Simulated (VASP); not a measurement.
# HfSn3S8 (P-3m1) in VASP: notebook

Runs on HfSn3S8. Level: PBE. Tasks: single point.

Everything below comes from runs of VASP 6.6.1. Logs are shortened: lines on timing, memory, paths and dates and some standing lists are left out, and cuts for length are marked.

## (1) The cell of the first run

It takes space group P-3m1 (No. 164, trigonal). The conventional cell has a = 7.397 Å, b = 7.397 Å, c = 6.950 Å, α = 90.00°, β = 90.00°, γ = 120.00°. Within 3.4 Å of Hf (site symmetry -3m) lie 6 S at 2.58 Å. Within 3.4 Å of Sn (site symmetry 2/m) lie 6 S at 2.59 to 2.60 Å. S (site symmetry m) has 1 Hf at 2.58 Å and 2 Sn at 2.60 Å within 3.4 Å. Within 3.4 Å of S (site symmetry 3m) lie 3 Sn at 2.59 Å.

## (2) Single point, PBE

Contents of INCAR:

```
SYSTEM = HfSn3S8
PREC     = Accurate       ! precision mode
ENCUT    = 500            ! plane-wave cutoff, eV
EDIFF    = 1E-6           ! SCF threshold, eV
ISMEAR   = -5             ! smearing method
SIGMA    = 0.05           ! smearing width, eV
LREAL    = .FALSE.        ! projectors in reciprocal space
LASPH    = .TRUE.         ! aspherical terms in the spheres
NELM     = 120            ! most SCF steps
ALGO     = Normal         ! electronic algorithm
ISIF     = 2              ! what is computed and relaxed
LWAVE    = .FALSE.        ! write WAVECAR
LCHARG   = .TRUE.         ! write CHGCAR
GGA      = PE             ! functional
LELF     = .TRUE.         ! ELF
LVHAR    = .TRUE.       
NBANDS   = 62             ! bands
GGA_COMPAT= .FALSE.
```

Contents of KPOINTS:

```
Automatic mesh
0
G
  6 6 4
  0 0 0
```

Contents of POSCAR:

```
HfSn3S8
1.0
    7.3967944453      0.0000000000      0.0000000000
   -3.6983972226      6.4058118962      0.0000000000
    0.0000000000      0.0000000000      6.9503556426
Hf Sn S
1 3 8
Direct
    0.0000000000      0.0000000000      0.0000000000
    0.5000000000      0.5000000000      0.0000000000
    0.5000000000      0.0000000000      0.0000000000
    0.0000000000      0.5000000000      0.0000000000
    0.6693012023      0.8346506011      0.2124579956
    0.6666666667      0.3333333333      0.2107949437
    0.1653493989      0.8346506011      0.2124579956
    0.1653493989      0.3306987977      0.2124579956
    0.8346506011      0.6693012023      0.7875420044
    0.8346506011      0.1653493989      0.7875420044
    0.3333333333      0.6666666667      0.7892050563
    0.3306987977      0.1653493989      0.7875420044
```

Potentials or basis: VASP PAW PBE potentials, release 64 (Hf_pv, Sn_d, S).

Started as:

```console
$ cat potpaw_PBE.64/Hf_pv/POTCAR potpaw_PBE.64/Sn_d/POTCAR potpaw_PBE.64/S/POTCAR > POTCAR
$ mpirun -np 1 vasp_std > vasp.out
```

OUTCAR:

```text
SYSTEM = HfSn3S8
   PREC = Accurate
   ENCUT = 500
   EDIFF = 1E-6
   ISMEAR = -5
   LREAL = .FALSE.
   LASPH = .TRUE.
   NELM = 120
   ISIF = 2
   GGA = PE

 ion  position               nearest neighbor table
   1  0.000  0.000  0.000-   8 2.58   9 2.58   5 2.58  12 2.58  10 2.58   7 2.58   4 3.70   4 3.70
                             3 3.70   3 3.70   2 3.70   2 3.70
   2  0.500  0.500  0.000-   6 2.59  11 2.59   5 2.60  12 2.60   8 2.60   9 2.60   3 3.70   3 3.70
                             4 3.70   4 3.70   1 3.70   1 3.70
   3  0.500  0.000  0.000-   6 2.59  11 2.59  10 2.60   7 2.60   5 2.60  12 2.60   2 3.70   2 3.70
                             1 3.70   1 3.70   4 3.70   4 3.70
   4  0.000  0.500  0.000-   6 2.59  11 2.59  10 2.60   7 2.60   8 2.60   9 2.60   1 3.70   1 3.70
                             2 3.70   2 3.70   3 3.70   3 3.70
   5  0.669  0.835  0.212-   1 2.58   2 2.60   3 2.60
   6  0.667  0.333  0.211-   3 2.59   4 2.59   2 2.59
   7  0.165  0.835  0.212-   1 2.58   4 2.60   3 2.60
   8  0.165  0.331  0.212-   1 2.58   2 2.60   4 2.60
   9  0.835  0.669  0.788-   1 2.58   2 2.60   4 2.60
  10  0.835  0.165  0.788-   1 2.58   4 2.60   3 2.60
  11  0.333  0.667  0.789-   3 2.59   4 2.59   2 2.59
  12  0.331  0.165  0.788-   1 2.58   2 2.60   3 2.60

  LATTYP: Found a hexagonal cell.
 ALAT       =     7.3967944453
 C/A-ratio  =     0.9396442870

  Lattice vectors:

 A1 = (   7.3967944453,   0.0000000000,   0.0000000000)
 A2 = (  -3.6983972226,   6.4058118962,   0.0000000000)
 A3 = (   0.0000000000,   0.0000000000,   6.9503556426)

Analysis of symmetry for initial positions (statically):
=====================================================================
 Subroutine PRICEL returns:
 Original cell was already a primitive cell.

 Routine SETGRP: Setting up the symmetry group for a
 hexagonal supercell.

 Subroutine GETGRP returns: Found 12 space group operations
 (whereof 12 operations were pure point group operations)
 out of a pool of 24 trial point group operations.

The static configuration has the point symmetry D_3d.

Analysis of symmetry for dynamics (positions and initial velocities):
=====================================================================
 Subroutine PRICEL returns:
 Original cell was already a primitive cell.

 Routine SETGRP: Setting up the symmetry group for a
 hexagonal supercell.

 Subroutine GETGRP returns: Found 12 space group operations
[... 134 lines left out ...]
   PSTRESS=    0.0 pullay stress
   NELECT =     100.0000    total number of electrons
   NUPDOWN=      -1.0000    fix difference up-down
   EMIN   =  10.00;   EMAX   =-10.00  energy-range for DOS
   EFERMI =   0.00;   METHOD = LEGACY
   ISMEAR =    -5;   SIGMA  =   0.05  broadening in eV -4-tet -1-fermi 0-gaus
   EFERMI_NEDOS =   21; number of points for ismear=-14 and -15
   IALGO  =     38    algorithm
   IMIX   =      4    mixing-type and parameters
     AMIX     =   0.40;   BMIX     =  1.00
     AMIX_MAG =   1.60;   BMIX_MAG =  1.00
  volume/ion in A,a.u.               =      27.44       185.20
  Fermi-wavevector in a.u.,A,eV,Ry     =   1.100356  2.079371 16.473709  1.210783
  Thomas-Fermi vector in A             =   2.236766
   LORBIT       =      0    0 simple, 1 ext, 2 COOP (PROOUT), +10 PAW based schemes
   GGA     = PE    functional components
   LHFCALC =     F    Hartree Fock is set to
   AEXX    =    0.0000 exact exchange contribution
   IVDW    =     0    specifies the selected vdW correction
   LEPSILON=     F    determine dielectric tensor
   LRPA    =     F    only Hartree local field effects (RPA)
 non-spin polarized calculation
 Fermi weights with tetrahedron method with Bloechl corrections
  energy-cutoff  :      500.00
  volume of cell :      329.33
 maximum number of plane-waves:      8431
 NGX is ok and might be reduce to    54

 number of electron     100.0000000 magnetization

 Free energy of the ion-electron system (eV)
  ---------------------------------------------------
  ext. energy  EPLUGINS =         0.00000000
  ---------------------------------------------------
  free energy    TOTEN  =       -62.03167678 eV

  energy without entropy =      -62.03167678  energy(sigma->0) =      -62.03167678

 E-fermi :   2.2490     XC(G=0):  -8.4727

 val. band max:        2.1917231454   @ k =   0.3333   0.3333   0.0000
 cond. band min:       3.1061548436   @ k =   0.0000   0.0000   0.0000
 fundamental gap:      0.9144316981
 Fermi energy:         2.2489627548

 k-point     1 :       0.0000    0.0000    0.0000
  band No.  band energies     occupation
      1     -28.2730      2.00000
      2     -28.2730      2.00000
      3     -28.2382      2.00000
      4     -18.7400      2.00000
      5     -18.6967      2.00000
      6     -18.6967      2.00000
[... 1549 lines left out ...]
     61       7.8665      0.00000
     62       8.2250      0.00000

------------------------ aborting loop because EDIFF is reached ----------------------------------------

  FORCE on cell =-STRESS in cart. coord.  units (eV):
  Direction    XX          YY          ZZ          XY          YZ          ZX
  --------------------------------------------------------------------------------------
  -------------------------------------------------------------------------------------
  Total       -0.4822918     -0.4822918     -0.3406640     -0.0000000      0.0000000      0.0000000
  in kB       -2.3463655     -2.3463655     -1.6573417     -0.0000000      0.0000000      0.0000000
  external PRESSURE =      -2.1166909 kB  Pullay stress =       0.0000000 kB

 VOLUME and BASIS-vectors are now :
 -----------------------------------------------------------------------------
  energy-cutoff  :      500.00
  volume of cell :      329.33
      direct lattice vectors                 reciprocal lattice vectors
     7.396794445  0.000000000  0.000000000     0.135193699  0.078054118  0.000000000
    -3.698397223  6.405811896  0.000000000     0.000000000  0.156108237  0.000000000
     0.000000000  0.000000000  6.950355643     0.000000000  0.000000000  0.143877530

 POSITION                                       TOTAL-FORCE (eV/Angst)
 -----------------------------------------------------------------------------------
      0.00000      0.00000      0.00000        -0.000000      0.000000      0.000000
      1.84920      3.20291      0.00000        -0.000000      0.000000      0.000000
      3.69840      0.00000      0.00000        -0.000000      0.000000      0.000000
     -1.84920      3.20291      0.00000        -0.000000      0.000000      0.000000
      1.86381      5.34661      1.47666         0.027505      0.015880     -0.024606
      3.69840      2.13527      1.46510        -0.000000      0.000000     -0.007610
     -1.86381      5.34661      1.47666        -0.027505      0.015880     -0.024606
      0.00000      2.11839      1.47666        -0.000000     -0.031760     -0.024606
      3.69840      4.28742      5.47370         0.000000      0.031760      0.024606
      5.56221      1.05920      5.47370         0.027505     -0.015880      0.024606
     -0.00000      4.27054      5.48526        -0.000000     -0.000000      0.007610
      1.83458      1.05920      5.47370        -0.027505     -0.015880      0.024606
 -----------------------------------------------------------------------------------
    total drift:                                0.000000     -0.000000      0.000000

  FREE ENERGIE OF THE ION-ELECTRON SYSTEM (eV)
  ---------------------------------------------------
  free  energy   TOTEN  =       -62.0316767778 eV

  energy  without entropy=      -62.0316767778  energy(sigma->0) =      -62.03167678
```

OSZICAR:

```text
N       E                     dE             d eps       ncg     rms          rms(c)
DAV:   1     0.106633751241E+04    0.10663E+04   -0.43255E+04  2992   0.170E+03
DAV:   2     0.129829320283E+03   -0.93651E+03   -0.90654E+03  3168   0.466E+02
DAV:   3    -0.521479829455E+02   -0.18198E+03   -0.17647E+03  3508   0.186E+02
DAV:   4    -0.651682480748E+02   -0.13020E+02   -0.12839E+02  3600   0.523E+01
DAV:   5    -0.656635937581E+02   -0.49535E+00   -0.49412E+00  3960   0.105E+01    0.488E+01
DAV:   6    -0.621850393536E+02    0.34786E+01   -0.84379E+00  4114   0.139E+01    0.364E+01
DAV:   7    -0.621653386367E+02    0.19701E-01   -0.38556E+00  4064   0.720E+00    0.704E+00
DAV:   8    -0.620336775865E+02    0.13166E+00   -0.80000E-01  3992   0.431E+00    0.190E+00
DAV:   9    -0.620317730216E+02    0.19046E-02   -0.63611E-02  3584   0.932E-01    0.103E+00
DAV:  10    -0.620314649508E+02    0.30807E-03   -0.10056E-02  3944   0.385E-01    0.702E-01
DAV:  11    -0.620316656871E+02   -0.20074E-03   -0.12242E-03  3488   0.137E-01    0.188E-01
DAV:  12    -0.620316734155E+02   -0.77284E-05   -0.17271E-04  4246   0.493E-02    0.801E-02
DAV:  13    -0.620316763390E+02   -0.29235E-05   -0.72803E-05  3360   0.325E-02    0.917E-02
DAV:  14    -0.620316755416E+02    0.79741E-06   -0.17405E-05  3030   0.146E-02    0.171E-02
DAV:  15    -0.620316766526E+02   -0.11110E-05   -0.19216E-06  2424   0.588E-03    0.122E-02
DAV:  16    -0.620316767778E+02   -0.12525E-06   -0.73305E-07  1960   0.371E-03
   1 F= -.62031677E+02 E0= -.62031677E+02  d E =0.000000E+00
```

It took 11 min on 1 thread of Intel Xeon Platinum 8375C at 2.90GHz (Ice Lake), shared host; peak memory 0.64 GiB.

Results:

- Free energy: -62.0317 eV
- Pressure: -0.2 GPa
- Largest force: 0.040 eV/Å
- Band gap on the k mesh: 0.91 eV (least direct gap 0.97 eV)

Forces on the atoms (eV/Å):
```
Hf   0.000  0.000  0.000
Sn   0.000  0.000  0.000
Sn   0.000  0.000  0.000
Sn   0.000  0.000  0.000
S    0.028  0.016 -0.025
S    0.000  0.000 -0.008
S   -0.028  0.016 -0.025
S    0.000 -0.032 -0.025
S    0.000  0.032  0.025
S    0.028 -0.016  0.025
S    0.000  0.000  0.008
S   -0.028 -0.016  0.025
```

Caveat: spin-orbit coupling is left out, which moves the levels of the heavy elements; this functional lacks dispersion, which binds layers or chains, so the pressure and a relaxed spacing across them are unreliable.

## (3) Single point, PBE

This run uses another cell than the first one, of 26.92 Å³/atom.

Contents of INCAR:

```
SYSTEM = HfSn3S8
PREC = Accurate ; ENCUT = 520
EDIFF = 1E-7 ; ISMEAR = 0
SIGMA = 0.02 ; LREAL = .FALSE.
LASPH = .TRUE. ; NELM = 100
ALGO = Normal ; ISIF = 2
LWAVE = .FALSE. ; LCHARG = .FALSE.
GGA = PE ; NBANDS = 62
```

KPOINTS is that of step 2.

Contents of POSCAR:

```
HfSn3S8
1.0
    7.3978110645      0.0000000000      0.0000000000
   -3.6989055322      6.4066923142      0.0000000000
    0.0000000000      0.0000000000      6.8166630203
Hf Sn S
1 3 8
Direct
    0.0000000000      0.0000000000      0.0000000000
    0.5000000000      0.5000000000      0.0000000000
    0.5000000000      0.0000000000      0.0000000000
    0.0000000000      0.5000000000      0.0000000000
    0.6693214961      0.8346607480      0.2165609801
    0.6666666667      0.3333333333      0.2148821639
    0.1653392520      0.8346607480      0.2165609801
    0.1653392520      0.3306785039      0.2165609801
    0.8346607480      0.6693214961      0.7834390199
    0.8346607480      0.1653392520      0.7834390199
    0.3333333333      0.6666666667      0.7851178361
    0.3306785039      0.1653392520      0.7834390199
```

Potentials or basis: VASP PAW PBE potentials, release 64 (Hf_pv, Sn_d, S).

Started as:

```console
$ cat potpaw_PBE.64/Hf_pv/POTCAR potpaw_PBE.64/Sn_d/POTCAR potpaw_PBE.64/S/POTCAR > POTCAR
$ mpirun -np 1 vasp_std > vasp.out
```

It took 14 min on 1 thread of AMD EPYC 7R43 (Zen 3), shared host; peak memory 0.63 GiB.

Results (log left out):

```yaml
Free_energy: -62.0310 eV
Pressure: -0.2 GPa
Largest_force: 0.039 eV/Å
Band_gap_on_the_k_mesh: 0.90 eV (least direct gap 0.97 eV)
```

Forces in eV/Å, atoms in the order of the input:
```
Hf   0.000  0.000  0.000
Sn   0.000  0.000  0.000
Sn   0.000  0.000  0.000
Sn   0.000  0.000  0.000
S    0.027  0.015 -0.024
S    0.000  0.000 -0.010
S   -0.027  0.015 -0.024
S    0.000 -0.031 -0.024
S    0.000  0.031  0.024
S    0.027 -0.015  0.024
S    0.000  0.000  0.010
S   -0.027 -0.015  0.024
```

Stress tensor (GPa, compression positive):
```
-0.24  0.00  0.00
 0.00 -0.24  0.00
 0.00  0.00 -0.12
```

Levels at points of the mesh, in eV from the valence-band top:
| k point | band 46 | band 47 | band 48 | band 49 | band 50 | band 51 | band 52 | band 53 | band 54 | band 55 |
| --- | --- | --- | --- | --- | --- | --- | --- | --- | --- | --- |
| (0.00, 0.00, 0.00) | -0.31 | -0.25 | -0.19 | -0.08 | -0.08 | 0.90 | 0.90 | 1.58 | 3.23 | 3.66 |
| (0.50, 0.00, 0.00) | -0.61 | -0.41 | -0.18 | -0.08 | -0.05 | 1.66 | 2.56 | 2.62 | 3.23 | 3.31 |
| (0.00, 0.00, 0.50) | -0.26 | -0.26 | -0.25 | -0.07 | -0.07 | 0.92 | 0.92 | 1.68 | 3.48 | 3.48 |
| (0.50, 0.00, 0.50) | -0.65 | -0.50 | -0.29 | -0.19 | -0.11 | 1.67 | 2.58 | 2.68 | 3.24 | 3.30 |

Caveat: spin-orbit coupling is left out, which moves the levels of the heavy elements; this functional lacks dispersion, which binds layers or chains, so the pressure and a relaxed spacing across them are unreliable. A k mesh can miss the band edges.
